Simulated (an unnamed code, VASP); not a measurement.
# Two plane-wave programs on Lu4SiGe2

```
CELL_PARAMETERS angstrom
5.33198 0.00000 0.00000
-2.66599 4.61764 0.00000
-2.66599 1.53921 7.29998
ATOMIC_POSITIONS crystal
Ge 0.40695 0.59305 0.22085
Ge 0.26645 0.73355 0.79935
Si 0.12440 0.87560 0.37320
Lu 0.83600 0.16400 0.50800
Lu 0.70060 0.29940 0.10180
Lu 0.99670 0.00330 0.99010
Lu 0.54100 0.45900 0.62300
```

Alike in both runs: task single point; functional PBE; k mesh 8 × 8 × 8; no spin polarisation.

```csv
,VASP,unnamed code
version,VASP 6.6.1,unnamed code
potentials or method,"VASP PAW PBE potentials, release 64 (Ge_d, Si, Lu)",PAW plane waves
plane-wave cutoff (eV),520,420
occupations,"fermi-dirac, width 0.1 eV",fermi-dirac
valence electrons in the cell,132,132
```

The unnamed code gave:

* pressure (GPa): -5.2
* traceless stress, the component that is largest in VASP (GPa): 1.09
* rms of the force components (eV/Å): 0.322

Q: Estimate VASP's values.

A: Pressure (GPa): -5.1; traceless stress, the component that is largest in VASP (GPa): 1.12; rms of the force components (eV/Å): 0.327.

Atom by atom the forces differ by 0.005 eV/Å (rms over components). The unnamed code's warnings: structure snapped to symmetry.

Spin-orbit coupling is off throughout.
